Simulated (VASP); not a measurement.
Input of a VASP 6.6.1 run:

INCAR

```
PREC = Accurate
ENCUT = 700
EDIFF = 1E-6
ISMEAR = 0
SIGMA = 0.05
LREAL = F
LASPH = T
NELM = 200
ALGO = Normal
ISIF = 2
LWAVE = F
LCHARG = F
ISPIN = 2
MAGMOM = 3.07 3.07 -0.1 -0.1 -0.1 -0.1
LORBIT = 11
LMAXMIX = 4
LDAU = T
LDAUTYPE = 2
LDAUL = 2 -1
LDAUU = 3.9 0
LDAUJ = 0 0
LDAUPRINT = 1
GGA = RE
IVDW = 12
NBANDS = 40
GGA_COMPAT = F
```

KPOINTS

```
regular mesh
0
Gamma
  6 6 8
```

The input POSCAR:

```
MnO2
1.0
    4.4461500163      0.0000000000      0.0000000000
    0.0000000000      4.4461500163      0.0000000000
    0.0000000000      0.0000000000      2.9444747744
Mn O
2 4
Direct
    0.0000000000      0.0000000000      0.0000000000
    0.5000000000      0.5000000000      0.5000000000
    0.3058381663      0.3058381663      0.0000000000
    0.1941618337      0.8058381663      0.5000000000
    0.6941618337      0.6941618337      0.0000000000
    0.8058381663      0.1941618337      0.5000000000
```

Potentials or basis: VASP PAW PBE potentials, release 64 (Mn_sv, O).

Run with:

```bash
$ cat potpaw_PBE.64/Mn_sv/POTCAR potpaw_PBE.64/O/POTCAR > POTCAR
$ mpirun -np 1 vasp_std > vasp.out
```

Q: Estimate the net moment.

A: 6.03 μB per cell.

Q: Predict the dispersion energy per atom.

A: -0.307 eV.

Q: What does it give for the band gap on the k mesh?

A: Zero (filled and empty bands overlap).

Q: What does it give for the largest force?

A: 0.027 eV/Å.

Stress tensor (GPa, compression positive):
```
-2.33  0.00  0.00
 0.00 -2.33  0.00
 0.00  0.00 -4.44
```

Caveat: the cell stands under tension; the PAW data sets were made with another functional, which shifts forces and pressure a little.

Run time: the revPBE+D3(BJ)+U single point behind this (6 atoms in its input) needed 8.5 min on one MPI rank of Intel Xeon Platinum 8259CL (Skylake/Cascade Lake). The host was shared with other jobs.
